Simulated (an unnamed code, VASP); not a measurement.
# Two plane-wave programs on BN

```
CELL_PARAMETERS angstrom
0.00000 1.81300 1.81300
1.81300 0.00000 1.81300
1.81300 1.81300 0.00000
ATOMIC_POSITIONS crystal
B 0.00000 0.00000 0.00000
N 0.75000 0.75000 0.75000
```

Alike in both runs: task relaxation of cell and atoms; functional LDA; k mesh 10 × 10 × 10; occupations gaussian, width 0.1 eV; no spin polarisation.

|  | VASP | unnamed code |
| --- | --- | --- |
| version | VASP 6.6.1 | unnamed code |
| potentials or method | VASP PAW LDA potentials, release 64 (B, N), cutoff 600 eV | scalar-relativistic, plane waves, PAW |
| valence electrons in the cell | 8 | 8 |

```tsv
	VASP	unnamed code	unnamed code less VASP
gap on the k mesh at the Fermi level, each at its own relaxed structure (eV)	4.38	4.39	+0.016
relaxed volume (Å³/atom)	5.75	5.73	-0.019
relaxed cell length with the largest relative difference (Å)	2.533	2.531	-0.0028
```

LDA's correlation is that of Perdew and Zunger in VASP and of Perdew and Wang (1992) in the unnamed code.

Cost of the runs:

- unnamed code: 6 s of wall time on 1 thread of an Arm Neoverse N1, started by `dft run input.yaml --threads 1 --pin off --max-ram 2048MiB --backend cpu --events-out ev --progress --plain --runs-dir out`.

Each run was timed once on a host shared with other jobs, which can slow it. The unnamed code's time covers its whole relaxation, of 4 steps. The unnamed code was a development build.
